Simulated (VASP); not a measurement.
# MgCd3O (P4mm) in VASP: a series of runs

Runs on MgCd3O. Level: PBE. Tasks: single point, relaxation of cell and atoms.

All numbers are computed with VASP 6.6.1; they aren't measurements. Logs are shortened: lines on timing, memory, paths and dates and some standing lists are left out, and cuts for length are marked.

## 1. The cell of the first run

The structure is tetragonal, space group P4mm (No. 99). The conventional cell has a = 4.616 Å, b = 4.616 Å, c = 6.808 Å, α = 90.00°, β = 90.00°, γ = 90.00°. Within 3.7 Å of Mg (site symmetry 4mm) lie 5 Cd at 2.81 to 3.06 Å. Within 3.1 Å of Cd (site symmetry 2mm) lie 2 O at 2.31 Å and 2 Cd at 3.05 Å and 2 Mg at 3.06 Å. Cd (site symmetry 4mm) has 1 Mg at 2.81 Å and 4 Cd at 3.05 Å and 4 O at 3.80 Å within 3.8 Å. Within 3.1 Å of O (site symmetry 4mm) lie 4 Cd at 2.31 Å.

The cell was generated, and may not be a known phase.

## 2. Single point, PBE

INCAR reads:

```
SYSTEM = MgCd3O
ALGO = Normal
EDIFF = 1E-6
ENCUT = 840
GGA = PE
GGA_COMPAT = .FALSE.
ISIF = 2
ISMEAR = 0
LASPH = .TRUE.
LCHARG = .FALSE.
LREAL = .FALSE.
LWAVE = .FALSE.
NBANDS = 46
NELM = 120
PREC = Accurate
SIGMA = 0.1
```

KPOINTS reads:

```
k-points
0
G
  4 4 4
  0 0 0
```

POSCAR reads:

```
MgCd3O
1.0
    4.6155706642      0.0000000000      0.0000000000
    0.0000000000      4.6155706642      0.0000000000
    0.0000000000      0.0000000000      6.8084932785
Mg Cd O
1 3 1
Direct
    0.5000000000      0.5000000000      0.6576980398
    0.5000000000      0.0000000000     -0.0476183868
    0.0000000000      0.5000000000     -0.0476183868
    0.5000000000      0.5000000000      0.2443919655
    0.0000000000      0.0000000000      0.9598973982
```

Potentials or basis: VASP PAW PBE potentials, release 64 (Mg_sv, Cd_sv_GW, O).

Launch:

```bash
$ cat potpaw_PBE.64/Mg_sv/POTCAR potpaw_PBE.64/Cd_sv_GW/POTCAR potpaw_PBE.64/O/POTCAR > POTCAR
$ mpirun -np 1 vasp_std > vasp.out
```

OUTCAR:

```text
SYSTEM = MgCd3O
   EDIFF = 1E-6
   ENCUT = 840
   GGA = PE
   ISIF = 2
   ISMEAR = 0
   LASPH = .TRUE.
   LREAL = .FALSE.
   NELM = 120
   PREC = Accurate

 ion  position               nearest neighbor table
   1  0.500  0.500  0.658-
   2  0.500  0.000  0.952-   5 2.31   5 2.31
   3  0.000  0.500  0.952-   5 2.31   5 2.31
   4  0.500  0.500  0.244-
   5  0.000  0.000  0.960-   2 2.31   3 2.31   3 2.31   2 2.31

  LATTYP: Found a simple tetragonal cell.
 ALAT       =     4.6155706642
 C/A-ratio  =     1.4751140810

  Lattice vectors:

 A1 = (   4.6155706642,   0.0000000000,   0.0000000000)
 A2 = (   0.0000000000,   4.6155706642,   0.0000000000)
 A3 = (   0.0000000000,   0.0000000000,   6.8084932785)

Analysis of symmetry for initial positions (statically):
=====================================================================
 Subroutine PRICEL returns:
 Original cell was already a primitive cell.

 Routine SETGRP: Setting up the symmetry group for a
 simple tetragonal supercell.

 Subroutine GETGRP returns: Found  8 space group operations
 (whereof  8 operations were pure point group operations)
 out of a pool of 16 trial point group operations.

The static configuration has the point symmetry C_4v.

Analysis of symmetry for dynamics (positions and initial velocities):
=====================================================================
 Subroutine PRICEL returns:
 Original cell was already a primitive cell.

 Routine SETGRP: Setting up the symmetry group for a
 simple tetragonal supercell.

 Subroutine GETGRP returns: Found  8 space group operations
 (whereof  8 operations were pure point group operations)
 out of a pool of 16 trial point group operations.

The dynamic configuration has the point symmetry C_4v.

 Subroutine INISYM returns: Found  8 space group operations
 (whereof  8 operations are pure point group operations),
 and found     1 'primitive' translations

----------------------------------------------------------------------------------------

                                     Primitive cell

  volume of cell :     145.0447

  direct lattice vectors                    reciprocal lattice vectors
     4.615570664  0.000000000  0.000000000     0.216657933  0.000000000  0.000000000
     0.000000000  4.615570664  0.000000000     0.000000000  0.216657933  0.000000000
     0.000000000  0.000000000  6.808493279     0.000000000  0.000000000  0.146875374

  length of vectors
     4.615570664  4.615570664  6.808493279     0.216657933  0.216657933  0.146875374

  position of ions in fractional coordinates (direct lattice)
     0.500000000  0.500000000  0.657698040
     0.500000000  0.000000000  0.952381613
     0.000000000  0.500000000  0.952381613
     0.500000000  0.500000000  0.244391966
     0.000000000  0.000000000  0.959897398

  ion indices of the primitive-cell ions
   primitive index   ion index
                 1           1
                 2           2
                 3           3
                 4           4
                 5           5

----------------------------------------------------------------------------------------

 KPOINTS: k-points

Automatic generation of k-mesh.
 Grid dimensions read from file:
 generate k-points for:    4    4    4

 Generating k-lattice:

  Cartesian coordinates                     Fractional coordinates (reciprocal lattice)
     0.054164483  0.000000000  0.000000000     0.250000000  0.000000000  0.000000000
     0.000000000  0.054164483  0.000000000     0.000000000  0.250000000  0.000000000
     0.000000000  0.000000000  0.036718844     0.000000000  0.000000000  0.250000000

  Length of vectors
     0.054164483  0.054164483  0.036718844

  Shift w.r.t. Gamma in fractional coordinates (k-lattice)
     0.000000000  0.000000000  0.000000000

 Subroutine IBZKPT returns following result:
 ===========================================

 Found     18 irreducible k-points:

 Following reciprocal coordinates:
            Coordinates               Weight
  0.000000  0.000000  0.000000      1.000000
  0.250000  0.000000  0.000000      4.000000
  0.500000  0.000000  0.000000      2.000000
  0.250000  0.250000  0.000000      4.000000
  0.500000  0.250000  0.000000      4.000000
  0.500000  0.500000  0.000000      1.000000
[... 10 lines left out ...]
  0.500000  0.250000  0.500000      4.000000
  0.500000  0.500000  0.500000      1.000000
   k-points           NKPTS =     18   k-points in BZ     NKDIM =     18   number of bands    NBANDS=     46
   number of dos      NEDOS =    301   number of ions     NIONS =      5
   total plane-waves  NPLWV = 147456
   dimension x,y,z NGX =    48 NGY =   48 NGZ =   64
   dimension x,y,z NGXF=    96 NGYF=   96 NGZF=  128
   ions per type =               1   3   1
   NGX,Y,Z   is equivalent  to a cutoff of  17.29, 17.29, 15.63 a.u.
   NGXF,Y,Z  is equivalent  to a cutoff of  34.58, 34.58, 31.25 a.u.
 SYSTEM =  MgCd3O
   PREC   = accura    normal or accurate (medium, high low for compatibility)
   ISTART =      0    job   : 0-new  1-cont  2-samecut
   ICHARG =      2    charge: 1-file 2-atom 10-const
   ISPIN  =      1    spin polarized calculation?
   LNONCOLLINEAR =      F non collinear calculations
   LSORBIT =      F    spin-orbit coupling
   LASPH  =      T    aspherical Exc in radial PAW
   ENCUT  =  840.0 eV  61.74 Ry    7.86 a.u.  10.91 10.91 16.09*2*pi/ulx,y,z
   NELM   =    120;   NELMIN=  2; NELMDL= -5     # of ELM steps
   EDIFF  = 0.1E-05   stopping-criterion for ELM
   LREAL  =      F    real-space projection
   EDIFFG = 0.1E-04   stopping-criterion for IOM
   NSW    =      0    number of steps for IOM
   IBRION =     -1    ionic relax: 0-MD 1-quasi-New 2-CG
   NFREE  =      0    steps in history (QN), initial steepest desc. (CG)
   ISIF   =      2    stress and relaxation
   ISYM   =      2    0-nonsym 1-usesym 2-fastsym
   POTIM  = 0.5000    time-step for ionic-motion
   TEBEG  =    0.0;   TEEND  =   0.0 temperature during run
   PSTRESS=    0.0 pullay stress
   NELECT =      76.0000    total number of electrons
   NUPDOWN=      -1.0000    fix difference up-down
   EMIN   =  10.00;   EMAX   =-10.00  energy-range for DOS
   EFERMI =   0.00;   METHOD = LEGACY
   ISMEAR =     0;   SIGMA  =   0.10  broadening in eV -4-tet -1-fermi 0-gaus
   EFERMI_NEDOS =   21; number of points for ismear=-14 and -15
   IALGO  =     38    algorithm
   IMIX   =      4    mixing-type and parameters
     AMIX     =   0.40;   BMIX     =  1.00
     AMIX_MAG =   1.60;   BMIX_MAG =  1.00
  volume/ion in A,a.u.               =      29.01       195.76
  Fermi-wavevector in a.u.,A,eV,Ry     =   1.319812  2.494083 23.700040  1.741904
  Thomas-Fermi vector in A             =   2.449683
   LORBIT       =      0    0 simple, 1 ext, 2 COOP (PROOUT), +10 PAW based schemes
   GGA     = PE    functional components
   LHFCALC =     F    Hartree Fock is set to
   AEXX    =    0.0000 exact exchange contribution
   IVDW    =     0    specifies the selected vdW correction
   LEPSILON=     F    determine dielectric tensor
   LRPA    =     F    only Hartree local field effects (RPA)
 non-spin polarized calculation
 Gauss-broadening in eV      SIGMA  =   0.10
  energy-cutoff  :      840.00
  volume of cell :      145.04
 maximum number of plane-waves:      8048
 NGX is ok and might be reduce to    48

 number of electron      75.9999996 magnetization

 Free energy of the ion-electron system (eV)
  ---------------------------------------------------
  ext. energy  EPLUGINS =         0.00000000
  ---------------------------------------------------
  free energy    TOTEN  =        -8.59078274 eV

  energy without entropy =       -8.57597851  energy(sigma->0) =       -8.58338063

 E-fermi :   2.1237     XC(G=0):  -8.2873

 val. band max:        2.0945724877   @ k =   0.2500   0.0000   0.0000
 cond. band min:       2.1513252216   @ k =   0.2500   0.0000   0.5000
 fundamental gap:      0.0567527339
 Fermi energy:         2.1236659457

 k-point     1 :       0.0000    0.0000    0.0000
  band No.  band energies     occupation
      1    -100.7362      2.00000
      2    -100.5185      2.00000
      3    -100.5176      2.00000
      4     -74.3312      2.00000
      5     -61.7806      2.00000
      6     -61.7806      2.00000
[... 38 lines left out ...]
     45       7.4164      0.00000
     46       8.1423      0.00000

 k-point     2 :       0.2500    0.0000    0.0000
  band No.  band energies     occupation
      1    -100.7362      2.00000
      2    -100.5183      2.00000
      3    -100.5177      2.00000
      4     -74.3312      2.00000
      5     -61.7806      2.00000
      6     -61.7806      2.00000
[... 38 lines left out ...]
     45       8.3152      0.00000
     46       8.6001      0.00000

 k-point     3 :       0.5000    0.0000    0.0000
  band No.  band energies     occupation
      1    -100.7362      2.00000
      2    -100.5180      2.00000
      3    -100.5180      2.00000
      4     -74.3312      2.00000
      5     -61.7807      2.00000
      6     -61.7806      2.00000
[... 38 lines left out ...]
     45       8.6250      0.00000
     46       8.9139      0.00000

 k-point     4 :       0.2500    0.2500    0.0000
  band No.  band energies     occupation
      1    -100.7362      2.00000
      2    -100.5182      2.00000
      3    -100.5178      2.00000
      4     -74.3312      2.00000
      5     -61.7806      2.00000
      6     -61.7806      2.00000
[... 626 lines left out ...]
     45       8.0657      0.00000
     46       8.6977      0.00000

 k-point    17 :       0.5000    0.2500    0.5000
  band No.  band energies     occupation
      1    -100.7362      2.00000
      2    -100.5180      2.00000
      3    -100.5180      2.00000
      4     -74.3312      2.00000
      5     -61.7807      2.00000
      6     -61.7806      2.00000
[... 38 lines left out ...]
     45       7.4512      0.00000
     46       8.2420      0.00000

 k-point    18 :       0.5000    0.5000    0.5000
  band No.  band energies     occupation
      1    -100.7362      2.00000
      2    -100.5180      2.00000
      3    -100.5180      2.00000
      4     -74.3312      2.00000
      5     -61.7807      2.00000
      6     -61.7807      2.00000
[... 38 lines left out ...]
     45       6.9157      0.00000
     46       7.9595      0.00000

------------------------ aborting loop because EDIFF is reached ----------------------------------------

  FORCE on cell =-STRESS in cart. coord.  units (eV):
  Direction    XX          YY          ZZ          XY          YZ          ZX
  --------------------------------------------------------------------------------------
  -------------------------------------------------------------------------------------
  Total       -0.0744137     -0.0744137      0.1766006      0.0000000      0.0000000      0.0000000
  in kB       -0.8219812     -0.8219812      1.9507468      0.0000000      0.0000000      0.0000000
  external PRESSURE =       0.1022615 kB  Pullay stress =       0.0000000 kB

 VOLUME and BASIS-vectors are now :
 -----------------------------------------------------------------------------
  energy-cutoff  :      840.00
  volume of cell :      145.04
      direct lattice vectors                 reciprocal lattice vectors
     4.615570664  0.000000000  0.000000000     0.216657933  0.000000000  0.000000000
     0.000000000  4.615570664  0.000000000     0.000000000  0.216657933  0.000000000
     0.000000000  0.000000000  6.808493279     0.000000000  0.000000000  0.146875374

 POSITION                                       TOTAL-FORCE (eV/Angst)
 -----------------------------------------------------------------------------------
      2.30779      2.30779      4.47793         0.000000      0.000000     -0.003656
      2.30779      0.00000      6.48428         0.000000      0.000000     -0.007183
      0.00000      2.30779      6.48428         0.000000     -0.000000     -0.007183
      2.30779      2.30779      1.66394         0.000000      0.000000      0.024819
      0.00000      0.00000      6.53545         0.000000      0.000000     -0.006797
 -----------------------------------------------------------------------------------
    total drift:                                0.000000      0.000000      0.004896

  FREE ENERGIE OF THE ION-ELECTRON SYSTEM (eV)
  ---------------------------------------------------
  free  energy   TOTEN  =        -8.5907827432 eV

  energy  without entropy=       -8.5759785092  energy(sigma->0) =       -8.58338063
```

Run time: 7.6 min. Hardware: 1 thread of AMD EPYC 7R43 (Zen 3), shared host; peak memory 0.49 GiB.

Results:

- Free energy: -8.5908 eV
- Pressure: 0.0 GPa
- Largest force: 0.025 eV/Å
- Band gap on the k mesh: zero (bands 38 and 39 overlap by 1.55 eV)

Forces in eV/Å, atoms in the order of the input:
```
Mg   0.000  0.000 -0.004
Cd   0.000  0.000 -0.007
Cd   0.000  0.000 -0.007
Cd   0.000  0.000  0.025
O    0.000  0.000 -0.007
```

Levels at points of the mesh, in eV from the Fermi level:
```tsv
k point	band 34	band 35	band 36	band 37	band 38	band 39	band 40	band 41	band 42	band 43
(0.00, 0.00, 0.00)	-3.99	-3.99	-3.52	-1.70	-1.00	1.12	1.99	1.99	4.77	4.99
(0.50, 0.00, 0.00)	-3.54	-2.59	-2.41	-2.40	-0.96	0.10	1.44	2.13	2.23	4.37
(0.50, 0.50, 0.00)	-4.41	-3.84	-2.09	-0.54	0.46	0.46	0.87	1.04	1.04	2.86
(0.00, 0.00, 0.50)	-4.36	-3.99	-3.99	-2.20	1.18	1.78	2.49	2.49	3.09	3.49
(0.50, 0.00, 0.50)	-3.54	-3.18	-2.64	-2.17	-0.99	0.10	2.22	2.55	4.05	4.16
(0.50, 0.50, 0.50)	-4.36	-3.45	-2.10	-2.04	-0.05	-0.05	1.03	1.03	3.39	4.10
```

## 3. Relaxation of cell and atoms, PBE

This run uses another cell than the first one, of 20.39 Å³/atom.

INCAR reads:

```
PREC     = Accurate       # precision mode
ENCUT    = 840            # plane-wave cutoff, eV
EDIFF    = 1E-7           # SCF threshold, eV
ISMEAR   = 0              # smearing method
SIGMA    = 0.1            # smearing width, eV
LREAL    = False          # projectors in reciprocal space
LASPH    = True           # aspherical terms in the spheres
NELM     = 120            # most SCF steps
ALGO     = Normal         # electronic algorithm
ISIF     = 3              # what is computed and relaxed
LWAVE    = False          # write WAVECAR
LCHARG   = False          # write CHGCAR
GGA      = PE             # functional
IBRION   = 2              # ionic algorithm
NSW      = 90             # ionic steps
EDIFFG   = -0.04          # ionic threshold
GGA_COMPAT= False        
NELMIN   = 4
```

KPOINTS reads:

```
regular mesh
0
Gamma
  4 4 4
```

POSCAR reads:

```
MgCd3O
1.0
    4.4877220700      0.0000000000      0.0000000000
    0.0000000000      4.4877220700      0.0000000000
    0.0000000000      0.0000000000      5.0619580200
Mg Cd O
1 3 1
Direct
    0.5000000000      0.5000000000      0.5804528200
    0.5000000000      0.0000000000      0.0426836700
    0.0000000000      0.5000000000      0.0426836700
    0.5000000000      0.5000000000      0.1263733200
    0.0000000000      0.0000000000      0.9745571500
```

Potentials or basis: VASP PAW PBE potentials, release 64 (Mg_sv, Cd_sv_GW, O).

Launch:

```bash
$ cat potpaw_PBE.64/Mg_sv/POTCAR potpaw_PBE.64/Cd_sv_GW/POTCAR potpaw_PBE.64/O/POTCAR > POTCAR
$ mpirun -np 1 vasp_std > vasp.out
```

Run time: 52 min. Hardware: 1 thread of Intel Xeon 6975P-C (Granite Rapids), shared host; peak memory 0.41 GiB.

The run converged. Its results:

```
Free energy                           : -8.7238 eV
Relaxed volume                        : 25.24 Å³/atom
Relaxed cell                          : a = 4.155 Å, b = 4.155 Å, c = 7.310 Å, α = 90.00°, β = 90.00°, γ = 90.00°
Space group after relaxing (to 0.1 Å) : P4mm (No. 99)
Energy gained by relaxing             : 1051.0 meV/atom
Ionic steps                           : 33
Pressure after relaxing               : -0.1 GPa
Largest force after relaxing          : 0.031 eV/Å
Band gap on the k mesh                : zero (bands 38 and 39 overlap by 1.16 eV)
```

Forces on the atoms (eV/Å):
```
Mg   0.000  0.000 -0.008
Cd   0.000  0.000 -0.012
Cd   0.000  0.000 -0.012
Cd   0.000  0.000  0.031
O    0.000  0.000  0.001
```

The path:
```tsv
step	energy change (eV)	largest force (eV/Å)	pressure (GPa)	volume (Å³)
1	0.0000	2.6212	35.28	101.95
2	-3.1145	1.0401	-4.28	182.38
3	-3.8301	1.5168	0.69	143.96
4	-3.8324	1.4859	0.20	145.87
5	-3.9850	0.5284	-0.26	148.42
6	-4.0112	0.7317	-0.38	150.09
7	-4.0715	0.7829	-0.25	149.09
8	-4.2535	0.9055	0.08	146.07
9	-4.5626	0.8648	0.68	139.99
10	-4.3811	1.5714	3.32	127.77
11	-4.6681	0.6500	1.02	136.42
12	-4.6796	0.4998	1.33	134.51
13	-4.7391	0.4928	0.74	136.28
14	-4.7698	0.6952	-0.28	139.96
15	-4.8502	0.7069	-0.19	139.62
16	-4.9882	0.5960	0.46	137.99
17	-4.9964	0.6056	0.67	137.44
18	-4.9869	0.7174	1.16	136.20
19	-4.9987	0.6004	0.80	137.09
20	-5.0421	0.4056	-0.93	141.86
21	-5.0422	0.4135	-0.85	141.61
22	-5.0835	0.4590	-0.51	138.62
23	-5.1049	0.7513	0.33	132.92
24	-5.1083	0.5436	0.04	134.71
25	-5.1401	0.4986	0.05	133.24
26	-5.2123	0.4729	0.01	128.82
27	-5.1366	0.4098	-0.06	119.95
28	-5.2281	0.4665	-0.10	126.56
29	-5.2286	0.4631	-0.11	126.05
30	-5.2451	0.2574	-0.01	125.88
31	-5.2530	0.1159	0.19	125.58
32	-5.2535	0.0748	0.14	125.64
33	-5.2548	0.0310	-0.11	126.22
```

Final structure:
```
CELL_PARAMETERS angstrom
4.15547 0.00000 0.00000
0.00000 4.15547 0.00000
0.00000 0.00000 7.30952
ATOMIC_POSITIONS crystal
Mg 0.50000 0.50000 0.61825
Cd 0.50000 0.00000 0.91715
Cd 0.00000 0.50000 0.91715
Cd 0.50000 0.50000 0.24665
O 0.00000 0.00000 0.06755
```

Levels at points of the mesh, in eV from the Fermi level:
```csv
k point,band 34,band 35,band 36,band 37,band 38,band 39,band 40,band 41,band 42,band 43
"(0.00, 0.00, 0.00)",-3.83,-3.24,-3.24,-2.40,-1.08,2.71,2.71,2.77,5.26,5.36
"(0.50, 0.00, 0.00)",-4.07,-2.77,-2.49,-2.05,-1.79,0.35,1.20,1.90,3.56,5.78
"(0.50, 0.50, 0.00)",-4.40,-3.50,-3.23,-0.77,-0.77,-0.76,1.05,1.93,2.09,2.09
"(0.00, 0.00, 0.50)",-4.42,-3.23,-3.23,-1.99,0.22,2.14,2.82,2.85,2.85,4.70
"(0.50, 0.00, 0.50)",-4.09,-3.40,-2.77,-1.44,-1.31,-0.20,2.00,2.86,3.94,4.60
"(0.50, 0.50, 0.50)",-4.37,-3.26,-3.24,-1.78,-0.94,-0.94,1.84,1.84,2.15,3.52
```

Caveat: the volume moved by over 15 % at a fixed basis, so the end points are rough.

The gap in the log of VASP goes by the Fermi energy; the results here count the filled bands.